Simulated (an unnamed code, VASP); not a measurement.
## One calculation of As, two programs

```
CELL_PARAMETERS angstrom
1.88080 1.08588 3.51406
-1.88080 1.08588 3.51406
0.00000 -2.17176 3.51406
ATOMIC_POSITIONS crystal
As 0.22600 0.22600 0.22600
As 0.77400 0.77400 0.77400
```

Alike in both runs: task single point; functional r2SCAN0; k mesh 5 × 5 × 5; occupations fermi-dirac, width 0.05 eV; no spin polarisation.

```csv
,VASP,unnamed code
version,VASP 6.6.1,unnamed code
potentials or method,"VASP PAW PBE potentials, release 64 (As)",unnamed-code PAW
plane-wave cutoff (eV),520,500
valence electrons in the cell,10,30
```

The unnamed code gave:

```
gap on the k mesh at the Fermi level (eV)                     : 0.75
least direct gap on the mesh (eV)                             : 1.13
pressure (GPa)                                                : -0.2
traceless stress, the component that is largest in VASP (GPa) : 0.20
rms of the force components (eV/Å)                            : 0.120
```

Problem. Which values does VASP return?

Solution. gap on the k mesh at the Fermi level (eV): 0.83; least direct gap on the mesh (eV): 1.20; pressure (GPa): -0.7; traceless stress, the component that is largest in VASP (GPa): 0.22; rms of the force components (eV/Å): 0.124.

VASP's potentials were made for PBE, not for r2SCAN0. Atom by atom the forces differ by 0.004 eV/Å (rms over components). VASP's potentials hold 10 valence electrons a cell and the unnamed code's 30, so a difference there can come from the potentials and not from the codes.

Noted on the unnamed code's run: odd divisions of the mesh miss points on the zone boundary, where band edges often lie, so the gap on the mesh can be too wide.

Cost of the runs:

|  | VASP | unnamed code |
| --- | --- | --- |
| wall time | not given | 12 s |
| run on | 1 core | 2 threads |
| processor | Intel Xeon Platinum 8259CL (Skylake/Cascade Lake) | AMD EPYC 7R13 (Zen 3) |
| GPUs | none | 1 NVIDIA H100 GPU |
| launch command | `mpirun -np 1 vasp_std > vasp.out` | not recorded |

Each run was timed once on a host shared with other jobs, which can slow it. A time includes anything else that the run computed. The unnamed code was a development build. These times show the scale of the cost.
